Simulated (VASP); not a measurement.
# ZnCu2SnS4 (I-4) in VASP: settings compared

ZnCu2SnS4 is run at these levels: PBEsol+D3(BJ), PBEsol; tasks: single point.

Program: VASP 6.6.1. These are calculated values, not measurements. Logs are shortened: lines on timing, memory, paths and dates and some standing lists are left out, and cuts for length are marked.

### 1 The cell of the first run

The structure is tetragonal, space group I-4 (No. 82). The conventional cell has a = 5.434 Å, b = 5.434 Å, c = 10.850 Å, α = 90.00°, β = 90.00°, γ = 90.00°. Sn (site symmetry -4) has 4 S at 2.41 Å within 3.2 Å. Zn (site symmetry -4) has 4 S at 2.33 Å within 3.1 Å. Within 3.1 Å of Cu (site symmetry -4) lie 4 S at 2.33 Å. Within 3.1 Å of Cu (site symmetry -4) lie 4 S at 2.33 Å. Within 3.1 Å of S (site symmetry 1) lie 1 Zn at 2.33 Å and 2 Cu at 2.33 Å and 1 Sn at 2.41 Å.

### 2 Single point, PBEsol+D3(BJ)

Contents of INCAR:

```
  PREC = Accurate
  ENCUT = 520
  EDIFF = 1E-6
  ISMEAR = -1
  SIGMA = 0.05
  LREAL = F
  LASPH = T
  NELM = 80
  ALGO = Normal
  ISIF = 2
  LWAVE = F
  LCHARG = F
  GGA = PS
  IVDW = 12
  NBANDS = 46
```

Contents of KPOINTS:

```
regular mesh
0
Gamma
  7 7 7
```

Contents of POSCAR:

```
ZnCu2SnS4
1.0
   -2.7171000000      2.7171000000      5.4248000000
    2.7171000000     -2.7171000000      5.4248000000
    2.7171000000      2.7171000000     -5.4248000000
Sn Zn Cu S
1 1 2 4
Direct
    0.5000000000      0.5000000000      0.0000000000
    0.2500000000      0.7500000000      0.5000000000
    0.7500000000      0.2500000000      0.5000000000
    0.0000000000      0.0000000000      0.0000000000
    0.6279900000      0.6283900000      0.5128000000
    0.8848100000      0.3720100000      0.0004000000
    0.1155900000      0.1151900000      0.4872000000
    0.3716100000      0.8844100000      0.9996000000
```

Potentials or basis: VASP PAW PBE potentials, release 64 (Sn_d, Zn, Cu, S).

Launch:

```console
cat potpaw_PBE.64/Sn_d/POTCAR potpaw_PBE.64/Zn/POTCAR potpaw_PBE.64/Cu/POTCAR potpaw_PBE.64/S/POTCAR > POTCAR
mpirun -np 1 vasp_std > vasp.out
```

OUTCAR:

```text
PREC = Accurate
   ENCUT = 520
   EDIFF = 1E-6
   ISMEAR = -1
   LREAL = F
   LASPH = T
   NELM = 80
   ISIF = 2
   GGA = PS
   IVDW = 12
 IVDW          = 12

 ion  position               nearest neighbor table
   1  0.500  0.500  0.000-   5 2.41   6 2.41   7 2.41   8 2.41
   2  0.250  0.750  0.500-   5 2.33   6 2.33   7 2.33   8 2.33
   3  0.750  0.250  0.500-   6 2.33   7 2.33   8 2.33   5 2.33
   4  0.000  0.000  0.000-   8 2.33   5 2.33   7 2.33   6 2.33
   5  0.628  0.628  0.513-   2 2.33   4 2.33   3 2.33   1 2.41
   6  0.885  0.372  0.000-   2 2.33   4 2.33   3 2.33   1 2.41
   7  0.116  0.115  0.487-   2 2.33   4 2.33   3 2.33   1 2.41
   8  0.372  0.884  1.000-   2 2.33   4 2.33   3 2.33   1 2.41

  LATTYP: Found a body centered tetragonal cell.
 ALAT       =     5.4342000000
 C/A-ratio  =     1.9965404291

  Lattice vectors:

 A1 = (  -2.7171000000,   2.7171000000,   5.4248000000)
 A2 = (   2.7171000000,  -2.7171000000,   5.4248000000)
 A3 = (   2.7171000000,   2.7171000000,  -5.4248000000)

Analysis of symmetry for initial positions (statically):
=====================================================================
 Subroutine PRICEL returns:
 Original cell was already a primitive cell.

 Routine SETGRP: Setting up the symmetry group for a
 body centered tetragonal supercell.

 Subroutine GETGRP returns: Found  4 space group operations
 (whereof  4 operations were pure point group operations)
 out of a pool of 16 trial point group operations.

The static configuration has the point symmetry S_4 .

Analysis of symmetry for dynamics (positions and initial velocities):
=====================================================================
 Subroutine PRICEL returns:
 Original cell was already a primitive cell.

 Routine SETGRP: Setting up the symmetry group for a
 body centered tetragonal supercell.

 Subroutine GETGRP returns: Found  4 space group operations
 (whereof  4 operations were pure point group operations)
 out of a pool of 16 trial point group operations.

The dynamic configuration has the point symmetry S_4 .

 Subroutine INISYM returns: Found  4 space group operations
 (whereof  4 operations are pure point group operations),
 and found     1 'primitive' translations

----------------------------------------------------------------------------------------

                                     Primitive cell

  volume of cell :     160.1972

  direct lattice vectors                    reciprocal lattice vectors
    -2.717100000  2.717100000  5.424800000     0.000000000  0.184019727  0.092169297
     2.717100000 -2.717100000  5.424800000     0.184019727  0.000000000  0.092169297
     2.717100000  2.717100000 -5.424800000     0.184019727  0.184019727  0.000000000

  length of vectors
     6.647835728  6.647835728  6.647835728     0.205811659  0.205811659  0.260243194

  position of ions in fractional coordinates (direct lattice)
     0.500000000  0.500000000  0.000000000
     0.250000000  0.750000000  0.500000000
     0.750000000  0.250000000  0.500000000
     0.000000000  0.000000000  0.000000000
     0.627990000  0.628390000  0.512800000
     0.884810000  0.372010000  0.000400000
     0.115590000  0.115190000  0.487200000
     0.371610000  0.884410000  0.999600000

  ion indices of the primitive-cell ions
   primitive index   ion index
                 1           1
                 2           2
                 3           3
                 4           4
                 5           5
                 6           6
                 7           7
                 8           8

----------------------------------------------------------------------------------------

 KPOINTS: regular mesh

Automatic generation of k-mesh.
 Grid dimensions read from file:
 generate k-points for:    7    7    7

 Generating k-lattice:

  Cartesian coordinates                     Fractional coordinates (reciprocal lattice)
     0.000000000  0.026288532  0.013167042     0.142857143 -0.000000000  0.000000000
     0.026288532  0.000000000  0.013167042    -0.000000000  0.142857143  0.000000000
     0.026288532  0.026288532  0.000000000     0.000000000  0.000000000  0.142857143

  Length of vectors
     0.029401666  0.029401666  0.037177599

  Shift w.r.t. Gamma in fractional coordinates (k-lattice)
     0.000000000  0.000000000  0.000000000

 Subroutine IBZKPT returns following result:
 ===========================================

 Found     52 irreducible k-points:

 Following reciprocal coordinates:
            Coordinates               Weight
  0.000000  0.000000  0.000000      1.000000
  0.142857 -0.000000  0.000000      8.000000
  0.285714 -0.000000  0.000000      8.000000
  0.428571 -0.000000  0.000000      8.000000
  0.142857  0.142857  0.000000      8.000000
  0.285714  0.142857  0.000000      8.000000
[... 16 lines left out ...]
  0.142857  0.142857  0.142857      8.000000
  0.285714  0.142857  0.142857      8.000000
 [... further k-points ...]
   k-points           NKPTS =     52   k-points in BZ     NKDIM =     52   number of bands    NBANDS=     46
   number of dos      NEDOS =    301   number of ions     NIONS =      8
   total plane-waves  NPLWV = 125000
   dimension x,y,z NGX =    50 NGY =   50 NGZ =   50
   dimension x,y,z NGXF=   100 NGYF=  100 NGZF=  100
   ions per type =               1   1   2   4
   NGX,Y,Z   is equivalent  to a cutoff of  12.50, 12.50, 12.50 a.u.
   NGXF,Y,Z  is equivalent  to a cutoff of  25.01, 25.01, 25.01 a.u.
 SYSTEM =  unknown system
   PREC   = accura    normal or accurate (medium, high low for compatibility)
   ISTART =      0    job   : 0-new  1-cont  2-samecut
   ICHARG =      2    charge: 1-file 2-atom 10-const
   ISPIN  =      1    spin polarized calculation?
   LNONCOLLINEAR =      F non collinear calculations
   LSORBIT =      F    spin-orbit coupling
   LASPH  =      T    aspherical Exc in radial PAW
   ENCUT  =  520.0 eV  38.22 Ry    6.18 a.u.  12.36 12.36 12.36*2*pi/ulx,y,z
   NELM   =     80;   NELMIN=  2; NELMDL= -5     # of ELM steps
   EDIFF  = 0.1E-05   stopping-criterion for ELM
   LREAL  =      F    real-space projection
[... 7 lines left out ...]
   TEBEG  =    0.0;   TEEND  =   0.0 temperature during run
   PSTRESS=    0.0 pullay stress
   NELECT =      72.0000    total number of electrons
   NUPDOWN=      -1.0000    fix difference up-down
   EMIN   =  10.00;   EMAX   =-10.00  energy-range for DOS
   EFERMI =   0.00;   METHOD = LEGACY
   ISMEAR =    -1;   SIGMA  =   0.05  broadening in eV -4-tet -1-fermi 0-gaus
   EFERMI_NEDOS =   21; number of points for ismear=-14 and -15
   IALGO  =     38    algorithm
   IMIX   =      4    mixing-type and parameters
     AMIX     =   0.40;   BMIX     =  1.00
     AMIX_MAG =   1.60;   BMIX_MAG =  1.00
  volume/ion in A,a.u.               =      20.02       135.13
  Fermi-wavevector in a.u.,A,eV,Ry     =   1.254009  2.369734 21.395688  1.572539
  Thomas-Fermi vector in A             =   2.387835
   LORBIT       =      0    0 simple, 1 ext, 2 COOP (PROOUT), +10 PAW based schemes
   GGA     = PS    functional components
   LHFCALC =     F    Hartree Fock is set to
   AEXX    =    0.0000 exact exchange contribution
   IVDW    =    12    specifies the selected vdW correction
   LEPSILON=     F    determine dielectric tensor
   LRPA    =     F    only Hartree local field effects (RPA)
 non-spin polarized calculation
  energy-cutoff  :      520.00
  volume of cell :      160.20
 maximum number of plane-waves:      4340
 NGX is ok and might be reduce to    50

 number of electron      72.0000010 magnetization

 Free energy of the ion-electron system (eV)
  ---------------------------------------------------
  ext. energy  EPLUGINS =         0.00000000
  ---------------------------------------------------
  free energy    TOTEN  =       -35.71726628 eV

  energy without entropy =      -35.71687655  energy(sigma->0) =      -35.71707142

 E-fermi :   4.9002     XC(G=0):  -9.9993

 val. band max:        4.7330657068   @ k =   0.0000   0.0000   0.0000
 cond. band min:       4.9888868187   @ k =   0.0000   0.0000   0.0000
 fundamental gap:      0.2558211119
 Fermi energy:         4.9002094390

 k-point     1 :       0.0000    0.0000    0.0000
  band No.  band energies     occupation
      1     -17.4342      2.00000
      2     -17.4302      2.00000
      3     -17.4302      2.00000
      4     -17.3399      2.00000
      5     -17.3324      2.00000
      6      -9.8091      2.00000
[... 38 lines left out ...]
     45       9.8858      0.00000
     46      10.3039      0.00000

 k-point     2 :       0.1429   -0.0000    0.0000
  band No.  band energies     occupation
      1     -17.4343      2.00000
      2     -17.4303      2.00000
      3     -17.4302      2.00000
      4     -17.3398      2.00000
      5     -17.3323      2.00000
      6      -9.7410      2.00000
[... 38 lines left out ...]
     45      10.0287      0.00000
     46      10.2597      0.00000

 k-point     3 :       0.2857   -0.0000    0.0000
  band No.  band energies     occupation
      1     -17.4345      2.00000
      2     -17.4305      2.00000
      3     -17.4301      2.00000
      4     -17.3396      2.00000
      5     -17.3322      2.00000
      6      -9.5513      2.00000
[... 38 lines left out ...]
     45      10.3515      0.00000
     46      10.4885      0.00000

 k-point     4 :       0.4286   -0.0000    0.0000
  band No.  band energies     occupation
      1     -17.4347      2.00000
      2     -17.4306      2.00000
      3     -17.4301      2.00000
      4     -17.3394      2.00000
      5     -17.3321      2.00000
      6      -9.3092      2.00000
[... 920 lines left out ...]
     45      10.5187      0.00000
     46      10.6070      0.00000

 k-point    23 :       0.1429    0.1429    0.1429
  band No.  band energies     occupation
      1     -17.4349      2.00000
      2     -17.4306      2.00000
      3     -17.4304      2.00000
      4     -17.3392      2.00000
      5     -17.3321      2.00000
      6      -9.3790      2.00000
[... 38 lines left out ...]
     45      10.4282      0.00000
     46      10.5980      0.00000

 k-point    24 :       0.2857    0.1429    0.1429
  band No.  band energies     occupation
      1     -17.4351      2.00000
      2     -17.4307      2.00000
      3     -17.4305      2.00000
      4     -17.3390      2.00000
      5     -17.3320      2.00000
      6      -9.1892      2.00000
[... 38 lines left out ...]
     45      10.6751      0.00000
     46      10.8030      0.00000

 [... further k-points ...]

------------------------ aborting loop because EDIFF is reached ----------------------------------------

 Edisp (eV)   -2.32475

 E8    (eV) :    -1.4591

  FORCE on cell =-STRESS in cart. coord.  units (eV):
  Direction    XX          YY          ZZ          XY          YZ          ZX
  --------------------------------------------------------------------------------------
  -------------------------------------------------------------------------------------
  Total      -3.81058    -3.81058    -3.91086    -0.00000     0.00000     0.00000
  in kB     -38.11067   -38.11067   -39.11360    -0.00000     0.00000     0.00000
  external pressure =      -38.44 kB  Pullay stress =        0.00 kB

 VOLUME and BASIS-vectors are now :
 -----------------------------------------------------------------------------
  energy-cutoff  :      520.00
  volume of cell :      160.20
      direct lattice vectors                 reciprocal lattice vectors
    -2.717100000  2.717100000  5.424800000     0.000000000  0.184019727  0.092169297
     2.717100000 -2.717100000  5.424800000     0.184019727  0.000000000  0.092169297
     2.717100000  2.717100000 -5.424800000     0.184019727  0.184019727  0.000000000

 POSITION                                       TOTAL-FORCE (eV/Angst)
 -----------------------------------------------------------------------------------
      0.00000      0.00000      5.42480         0.000000     -0.000000      0.000000
      2.71710      0.00000      2.71240         0.000000     -0.000000      0.000000
      0.00000      2.71710      2.71240         0.000000     -0.000000      0.000000
      0.00000      0.00000      0.00000         0.000000     -0.000000      0.000000
      1.39442      1.39224      4.03377         0.152652      0.568836     -0.200357
     -1.39224      1.39442      6.81583        -0.568836      0.152652      0.200357
      1.32268      1.32486     -1.39103        -0.152652     -0.568836     -0.200357
      4.10934      1.32268      1.39103         0.568836     -0.152652      0.200357
 -----------------------------------------------------------------------------------
    total drift:                               -0.000005     -0.000005     -0.000001

  FREE ENERGIE OF THE ION-ELECTRON SYSTEM (eV)
  ---------------------------------------------------
  free  energy   TOTEN  =       -38.0420194518 eV

  energy  without entropy=      -38.0416297192  energy(sigma->0) =      -38.04182459
```

Run time: 13 min. Hardware: 1 thread of Intel Xeon Platinum 8259CL at 2.50GHz (Skylake/Cascade Lake), shared host; peak memory 0.6 GiB.

What came out:

| Property | Result |
| --- | --- |
| Free energy | -38.0420 eV |
| Pressure | -3.8 GPa |
| Largest force | 0.622 eV/Å |
| Band gap on the k mesh | 0.26 eV |
| Dispersion energy per atom | -0.291 eV |

Forces on the atoms (eV/Å):
```
Sn   0.000  0.000  0.000
Zn   0.000  0.000  0.000
Cu   0.000  0.000  0.000
Cu   0.000  0.000  0.000
S    0.153  0.569 -0.200
S   -0.569  0.153  0.200
S   -0.153 -0.569 -0.200
S    0.569 -0.153  0.200
```

Levels at points of the mesh, in eV from the valence-band top:
```tsv
k point	band 33	band 34	band 35	band 36	band 37	band 38	band 39	band 40
(0.00, 0.00, 0.00)	-1.40	-0.08	-0.08	0.00	0.26	1.95	2.85	3.77
```

Caveat: three body term missing; the cell stands under tension; semilocal functionals underestimate gaps, and a narrow one can read as zero; the PAW data sets were made with another functional, which shifts forces and pressure a little; spin-orbit coupling is left out, which moves the levels of the heavy elements.

(Continued in part 2 of 2.)
